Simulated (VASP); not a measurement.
Ti2Ga3:

```
Ti Ga
1.0
     4.56233    0.00000    0.00000
    -2.28116    3.95109    0.00000
     0.00000    0.00000    7.05941
Ti Ga
2 3
Direct
  0.00000 0.00000 0.36341
  0.00000 0.00000 0.63659
  0.00000 0.00000 0.00000
  0.33333 0.66667 0.00000
  0.66667 0.33333 0.00000
```

The cell was generated, and may not be a known phase.

```yaml
Program: VASP 6.6.1
Task: relaxation of cell and atoms
Functional: PBE
Potentials_or_basis: VASP PAW PBE potentials, release 64 (Ti_sv, Ga_d)
Cutoff: 600 eV
k_mesh: 12 × 12 × 6
Occupations: gaussian, width 0.1 eV
Spin: no spin polarisation
```

At the start: pressure 0.8 GPa; volume 25.45 Å³/atom.

Q: Where does the relaxation end?

A: Over 7 steps the energy falls by 2.4 meV/atom and the volume is 25.71 Å³/atom (+1.0 %); space group P6/mmm (No. 191, to 0.1 Å) before and after.

Step by step:
```tsv
step	energy change (eV)	largest force (eV/Å)	pressure (GPa)	volume (Å³)
1	0.0000	0.6651	0.83	127.25
2	0.0128	0.7127	-0.89	129.70
3	-0.0120	0.0047	0.08	128.19
4	-0.0120	0.0084	0.16	128.17
5	-0.0122	0.0046	-0.04	128.57
6	-0.0122	0.0043	-0.01	128.57
7	-0.0122	0.0079	0.00	128.53
```

Final structure:
```xyz
5
Lattice="4.5744 0.0000 0.0000 -2.2872 3.9615 0.0000 0.0000 0.0000 7.0925" Properties=species:S:1:pos:R:3 pbc="T T T"
Ti    4.5744    0.0000    2.5649
Ti    0.0000    0.0000    4.5276
Ga    2.2872    3.9615    0.0000
Ga    0.0000    2.6410    0.0000
Ga    2.2872    1.3205    0.0000
```

Caveat: atoms lie so close that the PAW spheres overlap strongly, which falsifies energies and pressures.

The PBE cell relaxation behind this (5 atoms in its input) took 25 min on one MPI rank of Intel Xeon Platinum 8259CL (Skylake/Cascade Lake). Command: `mpirun -np 1 vasp_std > vasp.out`. The host was shared with other jobs.
